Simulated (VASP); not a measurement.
A run of VASP 6.6.1 is set up as follows.

INCAR

```
SYSTEM = FeW3Se8
ALGO = Normal ; EDIFF = 1E-6
ENCUT = 520 ; GGA = PS
ISIF = 2 ; ISMEAR = 0
ISPIN = 2 ; LASPH = .True.
LCHARG = .True. ; LDAU = .True.
LDAUJ = 0 0 0 ; LDAUL = 2 -1 -1
LDAUPRINT = 1 ; LDAUTYPE = 2
LDAUU = 4 0 0 ; LELF = .True.
LMAXMIX = 4 ; LORBIT = 11
LREAL = Auto ; LUSENCCL = .False.
LVHAR = .True. ; LWAVE = .False.
MAGMOM = 3.24 3.25 -0.07 -0.06 -0.08 -0.07 -0.07 -0.08 -0.07 -0.07 -0.07 -0.02 -0.07 -0.07 -0.07 -0.02 -0.07 -0.07 -0.07 -0.02 -0.07 -0.07 -0.07 -0.02 ; NBANDS = 120
NELM = 150 ; PREC = Accurate
SIGMA = 0.05
```

KPOINTS

```
k-points
0
Gamma
  3 3 2
  0 0 0
```

File POSCAR:

```
FeW3Se8
1.0
    6.5799969000      0.0000000000      0.0000000000
   -3.2899985000      5.6984445000      0.0000000000
    0.0000000000      0.0000000000     12.9700000000
Fe W Se
2 6 16
Direct
    0.1692372192      0.3421101422      0.2497286309
    0.3350807218      0.1648384281      0.7496313223
    0.1659761925      0.8326171651      0.2497396291
    0.6646567471      0.3305759986      0.2497550485
    0.6652153227      0.8325629812      0.2497642327
    0.3329529094      0.6654213286      0.7496579791
    0.8339971795      0.1664718283      0.7496903644
    0.8340717168      0.6651235551      0.7496419673
    0.1684530634      0.3310372453      0.6229887147
    0.1673988872      0.8326193768      0.6223404954
    0.6666810468      0.3317610711      0.6223619150
    0.6671186974      0.8324331285      0.6215460384
    0.3301870967      0.1686105457      0.1233922688
    0.3344510351      0.6707143026      0.1215747954
    0.8352677514      0.1677255171      0.1229481443
    0.8317481591      0.6648446680      0.1216485608
    0.1683463486      0.3312803602      0.8764307298
    0.1673303351      0.8326187156      0.8769335440
    0.6665791997      0.3318532286      0.8769442831
    0.6670217941      0.8322601501      0.8777853668
    0.3299647560      0.1688404881      0.3760438635
    0.3344410268      0.6708420838      0.3779314257
    0.8353903413      0.1679210890      0.3765569990
    0.8318705069      0.6649110040      0.3778534753
```

Potentials or basis: VASP PAW PBE potentials, release 64 (Fe, W_sv, Se).

Launch:

```sh
$ cat potpaw_PBE.64/Fe/POTCAR potpaw_PBE.64/W_sv/POTCAR potpaw_PBE.64/Se/POTCAR > POTCAR
$ mpirun -np 1 vasp_std > vasp.out
```

(1) Predict the pressure.

(2) Estimate the band gap on the k mesh.

(3) What does it give for the net moment?

## Answers

(1) 0.3 GPa.

(2) 0.04 eV (least direct gap 0.13 eV).

(3) 4.04 μB per cell.

Caveat: the PAW data sets were made with another functional, which shifts forces and pressure a little; spin-orbit coupling is left out, which moves the levels of the heavy elements.

Time and hardware: the PBEsol+U single point behind this (24 atoms in its input) took 16 min of wall time on one NVIDIA H100 GPU, with one MPI rank of AMD EPYC 7R13 (Zen 3). The host and GPU were shared with other jobs, which can slow a run.
